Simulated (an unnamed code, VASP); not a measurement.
**ZnGe3: VASP beside the unnamed code**

```
CELL_PARAMETERS angstrom
2.96314 0.00000 0.00000
-1.48157 2.56616 0.00000
0.00000 0.00000 9.76500
ATOMIC_POSITIONS crystal
Zn 0.00000 0.00000 0.00000
Ge 0.33333 0.66667 0.23848
Ge 0.00000 0.00000 0.50000
Ge 0.33333 0.66667 0.76152
```

Alike in both runs: functional PBE; k mesh 18 × 18 × 6; occupations gaussian, width 0.1 eV; no spin polarisation.

The unnamed code relaxed the structure, and its values are those at the end. VASP's run is a single point on that final structure, the one shown.

|  | VASP | unnamed code |
| --- | --- | --- |
| version | VASP 6.6.1 | unnamed code |
| potentials or method | VASP PAW PBE potentials, release 64 (Zn, Ge_d) | scalar-relativistic, plane waves, PAW |
| plane-wave cutoff (eV) | 520 | 420 |
| valence electrons in the cell | 54 | 54 |

|  | VASP | unnamed code | unnamed code less VASP |
| --- | --- | --- | --- |
| gap on the k mesh at the Fermi level (eV) | none | none | - |
| pressure (GPa) | 0.1 | 0.0 | -0.06 |

A gap of «none» marks a metal or a gap that the smearing closes.

Time and hardware:

- unnamed code: 8.1 min of wall time on 1 thread of an Intel Xeon at 2.7 GHz, started by `dft run input.yaml --threads 1 --pin off --max-ram 2560MiB --backend cpu --events-out ev --progress --plain --runs-dir out`.

Each run was timed once on a host shared with other jobs, which can slow it. The unnamed code's time covers its whole relaxation, of 13 steps. The unnamed code was a development build. These times show the scale of the cost.
